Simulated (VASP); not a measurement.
Wanted: the native input for a VASP 6.6.1 run.

```
Task                   : single point
Functional             : PBE
Potentials or basis    : VASP PAW PBE potentials, release 64 (Sn_d, Co)
Cutoff                 : 600 eV
k mesh                 : 8 × 8 × 8
Occupations            : gaussian, width 0.0656 eV
Spin                   : no spin polarisation
Dipole correction      : no
Further INCAR settings : ALGO = Normal; EDIFF = 1e-06; NBANDS = 34
```

The structure of CoSn3 lies in POSCAR:

```
CoSn3
1.0
    4.4407400000      0.0000000000      0.0000000000
    0.0000000000      4.4407400000      0.0000000000
    0.0000000000      0.0000000000      4.4407400000
Sn Co
3 1
Direct
    0.0000000000      0.5000000000      0.5000000000
    0.5000000000      0.0000000000      0.5000000000
    0.5000000000      0.5000000000      0.0000000000
    0.0000000000      0.0000000000      0.0000000000
```

One way to write it, as run:

INCAR

```
ALGO = Normal
EDIFF = 1E-6
ENCUT = 600
GGA = PE
GGA_COMPAT = F
ISIF = 2
ISMEAR = 0
LASPH = T
LCHARG = F
LREAL = F
LWAVE = F
NBANDS = 34
NELM = 120
PREC = Accurate
SIGMA = 0.0656
```

KPOINTS

```
k-points
0
Gamma
  8 8 8
```

Potentials or basis: VASP PAW PBE potentials, release 64 (Sn_d, Co).

The run is started by

```bash
$ cat potpaw_PBE.64/Sn_d/POTCAR potpaw_PBE.64/Co/POTCAR > POTCAR
$ mpirun -np 1 vasp_std > vasp.out
```

It gave:

```
Pressure               : 0.6 GPa
Band gap on the k mesh : zero (an odd number of electrons rules out a gap without spin polarisation)
```

Caveat: spin-orbit coupling is left out, which moves the levels of the heavy elements; the run has no spin polarisation.

It took 86 s on 1 thread of Intel Xeon 8481C (shared host), peak memory 0.27 GiB.
